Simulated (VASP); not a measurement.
Write the native input for VASP 6.6.1 that does the following.

| Quantity | Value |
| --- | --- |
| Task | single point |
| Functional | PBE |
| Potentials or basis | VASP PAW PBE potentials, release 64 (Mg, Li_sv) |
| Cutoff | 520 eV |
| k mesh | 3 × 3 × 1 |
| Occupations | gaussian, width 0.15 eV |
| Spin | no spin polarisation |
| Dipole correction | no |
| Further INCAR settings | ALGO = Normal; EDIFF = 1e-07; NBANDS = 26 |

The structure of LiMg12 lies in POSCAR:

```
LiMg12
1.0
    6.4200000000      0.0000000000      0.0000000000
    3.2100000000      5.5598830000      0.0000000000
    0.0000000000      0.0000000000     18.2130400000
Mg Li
12 1
Direct
    0.0000000000      0.0000000000      0.0549057159
    0.5000000000      0.0000000000      0.0549057159
   -0.0000000450      0.5000000899      0.0549057159
    0.4999999550      0.5000000899      0.0549057159
   -0.1709388628      0.3354543612      0.1932217796
    0.3295239046      0.3320839665      0.1954990490
   -0.1719560642      0.8361791066      0.1965289705
    0.3291312912      0.8383106263      0.1956554754
   -0.0060507732      0.0029320761      0.3354005701
    0.4953157693      0.0016806109      0.3433493804
   -0.0050721507      0.5032692235      0.3345004458
    0.4860002475      0.5065773866      0.3306595714
    0.7888978052      0.3624218351      0.4584935299
```

One way to write it, as run:

INCAR

```
SYSTEM = LiMg12
ALGO = Normal
EDIFF = 1E-7
ENCUT = 520
GGA = PE
ISIF = 2
ISMEAR = 0
LASPH = .TRUE.
LCHARG = .FALSE.
LREAL = .FALSE.
LWAVE = .FALSE.
NBANDS = 26
NELM = 80
PREC = Accurate
SIGMA = 0.15
```

KPOINTS

```
k-points
0
G
  3 3 1
  0 0 0
```

Potentials or basis: VASP PAW PBE potentials, release 64 (Mg, Li_sv).

The run is started by

```sh
$ cat potpaw_PBE.64/Mg/POTCAR potpaw_PBE.64/Li_sv/POTCAR > POTCAR
$ mpirun -np 1 vasp_std > vasp.out
```

Results of the run:

- Largest force: 0.045 eV/Å
- Band gap on the k mesh: zero (an odd number of electrons rules out a gap without spin polarisation)

Caveat: the k points lie up to 0.38 Å⁻¹ apart, too coarse for converged energies and pressures of a metal; there is no dipole correction, which matters where the two faces differ.

Run time: 7.5 min on 1 thread of Intel Xeon 8259CL, on a shared host, peak memory 0.68 GiB.
